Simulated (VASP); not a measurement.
## Zr2O: single point with PBE

Crystal: Zr2O.

```
Zr O
1.0
     3.26548    0.00000    0.00000
     0.00000    3.26548    0.00000
     0.00000    0.00000    3.89223
Zr O
2 1
Direct
  0.50000 0.00000 0.00000
  0.00000 0.50000 0.00000
  0.00000 0.00000 0.50000
```

```json
{"Program": "VASP 6.6.1", "Task": "single point", "Functional": "PBE", "Potentials or basis": "VASP PAW PBE potentials, release 64 (Zr_sv, O)", "Cutoff": "520 eV", "k mesh": "6 × 6 × 4", "Occupations": "gaussian, width 0.1 eV", "Spin": "no spin polarisation", "Dipole correction": "no", "Further INCAR settings": "ALGO = Normal; EDIFF = 1e-07; NBANDS = 22"}
```

```
Pressure               : 57.4 GPa
Band gap on the k mesh : zero (band 15 reaches 12.33 eV, above the bottom of band 16 at 10.53 eV)
```

Stress tensor (GPa, compression positive):
```
 99.01   0.00   0.00
  0.00  99.01   0.00
  0.00   0.00 -25.98
```

Levels at points of the mesh, in eV from the Fermi level:
```
           k point  band 11  band 12  band 13  band 14  band 15  band 16  band 17  band 18  band 19  band 20
(0.00, 0.00, 0.00)    -5.17    -4.23    -4.23    -3.97    -2.83    -0.76    -0.76    -0.70     3.72     6.97
(0.50, 0.00, 0.00)    -6.29    -4.10    -0.79    -0.44     0.13     1.83     1.84     2.24     3.30     3.43
(0.50, 0.50, 0.00)    -6.08    -6.08    -3.25    -1.13    -1.13     2.35     2.46     3.83     3.83     5.47
(0.00, 0.00, 0.50)    -5.43    -5.43    -4.85    -3.94    -2.19     1.11     1.11     1.80     5.00     6.46
(0.50, 0.00, 0.50)    -5.80    -4.88    -0.40     0.02     0.71     1.53     1.56     2.88     3.52     3.54
(0.50, 0.50, 0.50)    -5.04    -5.04    -4.51    -1.59    -1.08    -1.08     4.01     4.01     4.20     4.20
```

Wall time 9.5 s on 1 thread of Intel(R) Xeon(R) 6975P-C (Granite Rapids), on a shared host, peak memory 0.16 GiB.

Caveat: the k points lie up to 0.40 Å⁻¹ apart.
